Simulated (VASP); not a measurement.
# Ca3SiS (Pm-3m) in VASP: relaxation of cell and atoms with PBE

Aim: the relaxation of cell and atoms of Ca3SiS with PBE.

All numbers are computed with VASP 6.6.1; they aren't measurements. Logs are shortened: lines on timing, memory, paths and dates and some standing lists are left out, and cuts for length are marked.

## 1. The cell of the first run

It takes space group Pm-3m (No. 221, cubic). The conventional cell has a = 5.225 Å, b = 5.225 Å, c = 5.225 Å, α = 90.00°, β = 90.00°, γ = 90.00°. Ca (site symmetry 4/mmm) has 2 S at 2.61 Å within 3.4 Å. Si (site symmetry m-3m) has 12 Ca at 3.69 Å and 8 S at 4.53 Å within 4.9 Å. Within 3.4 Å of S (site symmetry m-3m) lie 6 Ca at 2.61 Å.

The cell was generated, and may not be a known phase.

## 2. Relaxation of cell and atoms, PBE

Contents of INCAR:

```
  PREC = Accurate
  ENCUT = 600
  EDIFF = 1E-7
  ISMEAR = 0
  SIGMA = 0.01
  LREAL = False
  LASPH = True
  NELM = 60
  ALGO = Normal
  ISIF = 3
  LWAVE = False
  LCHARG = False
  GGA = PE
  IBRION = 2
  NSW = 100
  EDIFFG = -0.01
```

Contents of KPOINTS:

```
regular mesh
0
Gamma
  8 8 8
```

Contents of POSCAR:

```
Ca3SiS
1.0
    5.2251983815      0.0000000000      0.0000000000
    0.0000000000      5.2251983815      0.0000000000
    0.0000000000      0.0000000000      5.2251983815
Ca Si S
3 1 1
Direct
    0.5000000000      0.0000000000      0.5000000000
    0.0000000000      0.5000000000      0.5000000000
    0.5000000000      0.5000000000      0.0000000000
    0.0000000000      0.0000000000      0.0000000000
    0.5000000000      0.5000000000      0.5000000000
```

Potentials or basis: VASP PAW PBE potentials, release 64 (Ca_sv, Si, S).

Command:

```sh
> cat potpaw_PBE.64/Ca_sv/POTCAR potpaw_PBE.64/Si/POTCAR potpaw_PBE.64/S/POTCAR > POTCAR
> mpirun -np 1 vasp_std > vasp.out
```

OUTCAR:

```text
PREC = Accurate
   ENCUT = 600
   EDIFF = 1E-7
   ISMEAR = 0
   LREAL = False
   LASPH = True
   NELM = 60
   ISIF = 3
   GGA = PE
   IBRION = 2
   NSW = 100
   EDIFFG = -0.01

 ion  position               nearest neighbor table
   1  0.500  0.000  0.500-   5 2.61   5 2.61
   2  0.000  0.500  0.500-   5 2.61   5 2.61
   3  0.500  0.500  0.000-   5 2.61   5 2.61
   4  0.000  0.000  0.000-
   5  0.500  0.500  0.500-   1 2.61   2 2.61   3 2.61   3 2.61   1 2.61   2 2.61

  LATTYP: Found a simple cubic cell.
 ALAT       =     5.2251983815

  Lattice vectors:

 A1 = (   5.2251983815,   0.0000000000,   0.0000000000)
 A2 = (   0.0000000000,   5.2251983815,   0.0000000000)
 A3 = (   0.0000000000,   0.0000000000,   5.2251983815)

Analysis of symmetry for initial positions (statically):
=====================================================================
 Subroutine PRICEL returns:
 Original cell was already a primitive cell.

 Routine SETGRP: Setting up the symmetry group for a
 simple cubic supercell.

 Subroutine GETGRP returns: Found 48 space group operations
 (whereof 48 operations were pure point group operations)
 out of a pool of 48 trial point group operations.

The static configuration has the point symmetry O_h .

Analysis of symmetry for dynamics (positions and initial velocities):
=====================================================================
 Subroutine PRICEL returns:
 Original cell was already a primitive cell.

 Routine SETGRP: Setting up the symmetry group for a
 simple cubic supercell.

 Subroutine GETGRP returns: Found 48 space group operations
 (whereof 48 operations were pure point group operations)
 out of a pool of 48 trial point group operations.

The dynamic configuration has the point symmetry O_h .

 Subroutine INISYM returns: Found 48 space group operations
 (whereof 48 operations are pure point group operations),
 and found     1 'primitive' translations

----------------------------------------------------------------------------------------

[... 158 lines left out ...]
  external PRESSURE =       3.2957175 kB  Pullay stress =       0.0000000 kB

 VOLUME and BASIS-vectors are now :
 -----------------------------------------------------------------------------
  energy-cutoff  :      600.00
  volume of cell :      142.66
      direct lattice vectors                 reciprocal lattice vectors
     5.225198382  0.000000000  0.000000000     0.191380294  0.000000000  0.000000000
     0.000000000  5.225198382  0.000000000     0.000000000  0.191380294  0.000000000
     0.000000000  0.000000000  5.225198382     0.000000000  0.000000000  0.191380294

 POSITION                                       TOTAL-FORCE (eV/Angst)
 -----------------------------------------------------------------------------------
      2.61260      0.00000      2.61260         0.000000      0.000000      0.000000
      0.00000      2.61260      2.61260         0.000000      0.000000      0.000000
      2.61260      2.61260      0.00000         0.000000      0.000000      0.000000
      0.00000      0.00000      0.00000         0.000000      0.000000      0.000000
      2.61260      2.61260      2.61260         0.000000      0.000000      0.000000
 -----------------------------------------------------------------------------------
    total drift:                                0.000000     -0.000000      0.000000

  FREE ENERGIE OF THE ION-ELECTRON SYSTEM (eV)
  ---------------------------------------------------
  free  energy   TOTEN  =       -19.4049068515 eV

  energy  without entropy=      -19.4049068515  energy(sigma->0) =      -19.40490685

--------------------------------------- Ionic step        2  -------------------------------------------

 number of electron      39.9999995 magnetization

 Free energy of the ion-electron system (eV)
  ---------------------------------------------------
  ext. energy  EPLUGINS =         0.00000000
  ---------------------------------------------------
  free energy    TOTEN  =       -19.40605755 eV

  energy without entropy =      -19.40605755  energy(sigma->0) =      -19.40605755

 E-fermi :   3.7907     XC(G=0):  -8.6246

 val. band max:        3.7319587316   @ k =   0.0000   0.0000   0.0000
 cond. band min:       3.8688766309   @ k =   0.0000   0.0000   0.0000
 fundamental gap:      0.1369178993
 Fermi energy:         3.7907404402

 k-point     1 :       0.0000    0.0000    0.0000
  band No.  band energies     occupation
      1     -38.1770      2.00000
      2     -38.1442      2.00000
      3     -38.1442      2.00000
      4     -19.3460      2.00000
      5     -19.3460      2.00000
      6     -19.3460      2.00000
[... 637 lines left out ...]
     23       5.2183      0.00000
     24       5.5950      0.00000

 [... further k-points ...]

------------------------ aborting loop because EDIFF is reached ----------------------------------------

  FORCE on cell =-STRESS in cart. coord.  units (eV):
  Direction    XX          YY          ZZ          XY          YZ          ZX
  --------------------------------------------------------------------------------------
  -------------------------------------------------------------------------------------
  Total       -0.0204703     -0.0204703     -0.0204703      0.0000000      0.0000000      0.0000000
  in kB       -0.2279513     -0.2279513     -0.2279513      0.0000000      0.0000000      0.0000000
  external PRESSURE =      -0.2279513 kB  Pullay stress =       0.0000000 kB

 VOLUME and BASIS-vectors are now :
 -----------------------------------------------------------------------------
  energy-cutoff  :      600.00
  volume of cell :      143.88
      direct lattice vectors                 reciprocal lattice vectors
     5.239993271 -0.000000000  0.000000000     0.190839940 -0.000000000  0.000000000
     0.000000000  5.239993271 -0.000000000     0.000000000  0.190839940 -0.000000000
    -0.000000000  0.000000000  5.239993271    -0.000000000  0.000000000  0.190839940

 POSITION                                       TOTAL-FORCE (eV/Angst)
 -----------------------------------------------------------------------------------
      2.62000     -0.00000      2.62000         0.000000      0.000000      0.000000
      0.00000      2.62000      2.62000        -0.000000      0.000000      0.000000
      2.62000      2.62000     -0.00000         0.000000     -0.000000      0.000000
      0.00000      0.00000      0.00000         0.000000     -0.000000      0.000000
      2.62000      2.62000      2.62000        -0.000000     -0.000000      0.000000
 -----------------------------------------------------------------------------------
    total drift:                                0.000000     -0.000000      0.000000

  FREE ENERGIE OF THE ION-ELECTRON SYSTEM (eV)
  ---------------------------------------------------
  free  energy   TOTEN  =       -19.4060575528 eV

  energy  without entropy=      -19.4060575528  energy(sigma->0) =      -19.40605755

 reached required accuracy - stopping structural energy minimisation
```

Wall time 2.4 min (1 thread of Intel Xeon 6975P-C (Granite Rapids), shared host); peak memory 0.36 GiB.

Results:

| Quantity | Value |
| --- | --- |
| Free energy | -19.4061 eV |
| Relaxed volume | 28.78 Å³/atom |
| Relaxed cell | a = 5.240 Å, b = 5.240 Å, c = 5.240 Å, α = 90.00°, β = 90.00°, γ = 90.00° |
| Space group after relaxing (to 0.1 Å) | Pm-3m (No. 221) |
| Energy gained by relaxing | 0.2 meV/atom |
| Ionic steps | 2 |
| Pressure after relaxing | 0.0 GPa |
| Band gap on the k mesh | 0.14 eV |

Step by step:
```
step  energy change (eV)  largest force (eV/Å)  pressure (GPa)  volume (Å³)
   1              0.0000                0.0000            0.33       142.66
   2             -0.0012                0.0000           -0.02       143.88
```

Final structure:
```xyz
5
Lattice="5.2400 0.0000 0.0000 0.0000 5.2400 0.0000 0.0000 0.0000 5.2400" Properties=species:S:1:pos:R:3 pbc="T T T"
Ca    2.6200    0.0000    2.6200
Ca    0.0000    2.6200    2.6200
Ca    2.6200    2.6200    0.0000
Si    0.0000    0.0000    0.0000
S     2.6200    2.6200    2.6200
```

Caveat: semilocal functionals underestimate gaps, and a narrow one can read as zero.
